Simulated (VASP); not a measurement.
# Be2Co: single point with PBE

The system is Be2Co.

```
CELL_PARAMETERS angstrom
3.50075 0.00000 0.00000
-1.75037 3.03173 0.00000
0.00000 0.00000 2.39077
ATOMIC_POSITIONS crystal
Be 0.33333 0.66667 0.50000
Be 0.66667 0.33333 0.50000
Co 0.00000 0.00000 0.00000
```

* Program: VASP 6.6.1
* Task: single point
* Functional: PBE
* Potentials or basis: VASP PAW PBE potentials, release 64 (Be, Co)
* Cutoff: 520 eV
* k mesh: 18 × 18 × 20
* Occupations: gaussian, width 0.1 eV
* Spin: no spin polarisation
* Dipole correction: no
* k mesh for the DOS: 27 × 27 × 30
* Occupations for the DOS: tetrahedron
* Further INCAR settings: ALGO = Fast; EDIFF = 1e-07

```
Valence electrons inside the program's atomic spheres : Be 1.20; Co 8.48
```

Levels at points of the mesh, in eV from the Fermi level:
```
           k point  band 3  band 4  band 5  band 6  band 7  band 8  band 9  band 10
(0.00, 0.00, 0.00)   -3.13   -2.79   -0.20   -0.20    3.93    3.93    4.29     4.29
(0.00, 0.00, 0.50)   -2.50   -2.50   -1.25   -1.25    1.61    4.29    4.29     6.40
```

It took 11 min on 1 thread of Intel Xeon 8259CL (shared host), peak memory 0.5 GiB.

Caveat: the run has no spin polarisation. Spin polarisation is off, so any magnetic state and its effect on volume and gap are missing.
